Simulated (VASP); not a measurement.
Input of a VASP 6.6.1 run:

File INCAR:

```
ALGO = Normal ; EDIFF = 1E-6
ENCUT = 500 ; GGA = PE
GGA_COMPAT = False ; ISIF = 2
ISMEAR = 0 ; LASPH = True
LCHARG = False ; LREAL = False
LWAVE = False ; NBANDS = 36
NELM = 120 ; PREC = Accurate
SIGMA = 0.15
```

The input KPOINTS:

```
k-points
0
Gamma
  3 3 3
```

The input POSCAR:

```
ZnCd2SeS2
1.0
    1.9527178510      1.1274021769      9.4252126527
   -1.9527178510      1.1274021769      9.4252126527
    0.0000000000     -2.2548043538      9.4252126527
Zn Cd Se S
1 2 1 2
Direct
    0.5000000000      0.5000000000      0.5000000000
    0.3935434413      0.3935434413      0.3935434413
    0.6064565587      0.6064565587      0.6064565587
    0.0000000000      0.0000000000      0.0000000000
    0.7846764779      0.7846764779      0.7846764779
    0.2153235221      0.2153235221      0.2153235221
```

Potentials or basis: VASP PAW PBE potentials, release 64 (Zn, Cd, Se, S).

Launch:

```bash
$ cat potpaw_PBE.64/Zn/POTCAR potpaw_PBE.64/Cd/POTCAR potpaw_PBE.64/Se/POTCAR potpaw_PBE.64/S/POTCAR > POTCAR
$ mpirun -np 1 vasp_std > vasp.out
```

Task: Predict the pressure.

Result: 0.3 GPa.

Task: Estimate the largest force.

Result: 0.022 eV/Å.

Task: Estimate the band gap on the k mesh.

Result: 0.20 eV.

Forces in eV/Å, atoms in the order of the input:
```
Zn   0.000  0.000  0.000
Cd   0.000  0.000  0.007
Cd   0.000  0.000 -0.007
Se   0.000  0.000  0.000
S    0.000  0.000  0.022
S    0.000  0.000 -0.022
```

Caveat: the k points lie up to 0.62 Å⁻¹ apart; semilocal functionals underestimate gaps, and a narrow one can read as zero.

Cost: the PBE single point behind this (6 atoms in its input) needed 5.8 min of wall time on one MPI rank of AMD EPYC 7R13. The host was shared with other jobs, which can slow a run.
